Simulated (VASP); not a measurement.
# CsI (Pm-3m) in VASP: further runs, part 2 of 2

VASP 6.6.1. The steps go on from the part before.

**3. Electric field gradients, PBE**

INCAR

```
SYSTEM = CsI
ALGO = Normal ; EDIFF = 1E-8
ENCUT = 400 ; GGA = PE
GGA_COMPAT = .FALSE. ; ISIF = 2
ISMEAR = -1 ; LASPH = .TRUE.
LCHARG = .FALSE. ; LEFG = .TRUE.
LREAL = .FALSE. ; LWAVE = .FALSE.
NBANDS = 15 ; NELM = 120
PREC = Accurate ; SIGMA = 0.02
```

KPOINTS

```
Automatic mesh
0
Gamma
  6 6 6
  0.5 0.5 0.5
```

POSCAR

```
CsI
1.0
    4.5667000000      0.0000000000      0.0000000000
    0.0000000000      4.5667000000      0.0000000000
    0.0000000000      0.0000000000      4.5667000000
Cs I
1 1
Direct
    0.0000000000      0.0000000000      0.0000000000
    0.5000000000      0.5000000000      0.5000000000
```

Potentials or basis: VASP PAW PBE potentials, release 64 (Cs_sv, I).

Launch:

```console
> cat potpaw_PBE.64/Cs_sv/POTCAR potpaw_PBE.64/I/POTCAR > POTCAR
> mpirun -np 1 vasp_std > vasp.out
```

OUTCAR:

```text
SYSTEM = CsI
   EDIFF = 1E-8
   ENCUT = 400
   GGA = PE
   ISIF = 2
   ISMEAR = -1
   LASPH = .TRUE.
   LREAL = .FALSE.
   NELM = 120
   PREC = Accurate

 ion  position               nearest neighbor table
   1  0.000  0.000  0.000-
   2  0.500  0.500  0.500-

  LATTYP: Found a simple cubic cell.
 ALAT       =     4.5667000000

  Lattice vectors:

 A1 = (   4.5667000000,   0.0000000000,   0.0000000000)
 A2 = (   0.0000000000,   4.5667000000,   0.0000000000)
 A3 = (   0.0000000000,   0.0000000000,   4.5667000000)

Analysis of symmetry for initial positions (statically):
=====================================================================
 Subroutine PRICEL returns:
 Original cell was already a primitive cell.

 Routine SETGRP: Setting up the symmetry group for a
 simple cubic supercell.

 Subroutine GETGRP returns: Found 48 space group operations
 (whereof 48 operations were pure point group operations)
 out of a pool of 48 trial point group operations.

The static configuration has the point symmetry O_h .

Analysis of symmetry for dynamics (positions and initial velocities):
=====================================================================
 Subroutine PRICEL returns:
 Original cell was already a primitive cell.

 Routine SETGRP: Setting up the symmetry group for a
 simple cubic supercell.

 Subroutine GETGRP returns: Found 48 space group operations
 (whereof 48 operations were pure point group operations)
 out of a pool of 48 trial point group operations.

[... 155 lines left out ...]
     14       8.9099      0.00000
[... 149 lines left out ...]
      2      -9.5929      2.00000
      3      -6.5265      2.00000
      4      -6.5162      2.00000
      5      -6.5162      2.00000
      6      -0.4098      2.00000
      7      -0.4098      2.00000
      8      -0.3107      2.00000
      9       7.1172      0.00000
     10       7.6418      0.00000
     11       7.6418      0.00000
     12       8.6765      0.00000
     13       8.7403      0.00000
     14       8.7403      0.00000
     15      10.7887      0.00000

------------------------ aborting loop because EDIFF is reached ----------------------------------------

  FORCE on cell =-STRESS in cart. coord.  units (eV):
  Direction    XX          YY          ZZ          XY          YZ          ZX
  --------------------------------------------------------------------------------------
  -------------------------------------------------------------------------------------
  Total        0.4633638      0.4633638      0.4633638     -0.0000000     -0.0000000      0.0000000
  in kB        7.7951630      7.7951630      7.7951630     -0.0000000     -0.0000000      0.0000000
  external PRESSURE =       7.7951630 kB  Pullay stress =       0.0000000 kB

 VOLUME and BASIS-vectors are now :
 -----------------------------------------------------------------------------
  energy-cutoff  :      400.00
  volume of cell :       95.24
      direct lattice vectors                 reciprocal lattice vectors
     4.566700000  0.000000000  0.000000000     0.218976504  0.000000000  0.000000000
     0.000000000  4.566700000  0.000000000     0.000000000  0.218976504  0.000000000
     0.000000000  0.000000000  4.566700000     0.000000000  0.000000000  0.218976504

 POSITION                                       TOTAL-FORCE (eV/Angst)
 -----------------------------------------------------------------------------------
      0.00000      0.00000      0.00000         0.000000      0.000000      0.000000
      2.28335      2.28335      2.28335         0.000000      0.000000      0.000000
 -----------------------------------------------------------------------------------
    total drift:                                0.000000     -0.000000     -0.000000

  FREE ENERGIE OF THE ION-ELECTRON SYSTEM (eV)
  ---------------------------------------------------
  free  energy   TOTEN  =        -5.4273452830 eV

  energy  without entropy=       -5.4273452830  energy(sigma->0) =       -5.42734528

 Electric field gradients (V/A^2)
---------------------------------------------------------------------
 ion       V_xx      V_yy      V_zz      V_xy      V_xz      V_yz
---------------------------------------------------------------------
   1       0.000     0.000     0.000     0.000    -0.000    -0.000
   2       0.000     0.000     0.000     0.000     0.000     0.000
---------------------------------------------------------------------

 Electric field gradients after diagonalization (V/A^2)
 (convention: |V_zz| > |V_xx| > |V_yy|)
----------------------------------------------------------------------
 ion       V_xx      V_yy      V_zz     asymmetry (V_yy - V_xx)/ V_zz
----------------------------------------------------------------------
   1       0.000     0.000     0.000      -0.043
   2       0.000     0.000     0.000      -0.827
----------------------------------------------------------------------

           NMR quadrupolar parameters

 Cq : quadrupolar parameter    Cq=e*Q*V_zz/h
 eta: asymmetry parameters     (V_yy - V_xx)/ V_zz
 Q  : nuclear electric quadrupole moment in mb (millibarn)
----------------------------------------------------------------------
 ion       Cq(MHz)       eta       Q (mb)
----------------------------------------------------------------------
   1       0.000      -0.043       1.000
   2       0.000      -0.827       1.000
----------------------------------------------------------------------
```

stdout:

```text
POSCAR found type information on POSCAR CsI
 POSCAR found :  2 types and       2 ions
 scaLAPACK will be used
 LDA part: xc-table for (Slater+PW92), standard interpolation
 POSCAR, INCAR and KPOINTS ok, starting setup
 FFT: planning ... GRIDC
 FFT: planning ... GRID_SOFT
 FFT: planning ... GRID
 WAVECAR not read
 entering main loop
ion   1

ion   2
```

It took 11 s on 1 thread of AMD EPYC 7R13 (Zen 3), shared host; peak memory 0.13 GiB.

Results:

| Property | Result |
| --- | --- |
| Free energy | -5.4273 eV |
| Pressure | 0.8 GPa |
| Band gap on the k mesh | 4.48 eV (least direct gap 4.52 eV) |
| Largest electric field gradient by atom | under 0.05 V/Å² on every atom |

Caveat: spin-orbit coupling is left out, which moves the levels of the heavy elements; a shifted mesh leaves out Γ, where band edges can lie. A k mesh can miss the band edges.
